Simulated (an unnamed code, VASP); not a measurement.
# Au in VASP and in the unnamed code

```xyz
2
Lattice="1.4113 -2.5559 0.0000 1.4113 2.5559 0.0000 0.0000 0.0000 4.8932" Properties=species:S:1:pos:R:3 pbc="T T T"
Au    1.4113   -1.1451    1.2233
Au    1.4113    0.8451    3.6699
```

Alike in both runs: task single point; functional PBEsol; k mesh 20 × 20 × 10; occupations gaussian, width 0.15 eV; no spin polarisation.

|  | VASP | unnamed code |
| --- | --- | --- |
| version | VASP 6.6.1 | unnamed code |
| potentials or method | VASP PAW PBE potentials, release 64 (Au) | scalar-relativistic, plane waves, PAW |
| plane-wave cutoff (eV) | 520 | 420 |
| valence electrons in the cell | 22 | 38 |

VASP gave:

- gap on the k mesh at the Fermi level (eV): none
- pressure (GPa): -4.7
- traceless stress, the component that is largest in VASP (GPa): -1.71
- rms of the force components (eV/Å): 0.022

Estimate the unnamed code's values.

gap on the k mesh at the Fermi level (eV): none; pressure (GPa): -4.5; traceless stress, the component that is largest in VASP (GPa): -1.73; rms of the force components (eV/Å): 0.022.

VASP's potentials were made for PBE, not for PBEsol. Atom by atom the forces differ by 0.001 eV/Å (rms over components). A gap of «none» marks a metal or a gap that the smearing closes. VASP's potentials hold 22 valence electrons a cell and the unnamed code's 38, so a difference there can come from the potentials and not from the codes.

Neither program's run includes spin-orbit coupling.

Cost of the runs:

- unnamed code: 20 s of wall time on 1 thread of a virtual AMD Turin (Zen 5), started by `dft run input.yaml --threads 1 --pin off --max-ram 2560MiB --backend cpu --events-out ev --progress --plain --runs-dir out`.

Each run was timed once on a host shared with other jobs, which can slow it. A time includes anything else that the run computed. The unnamed code was a development build.
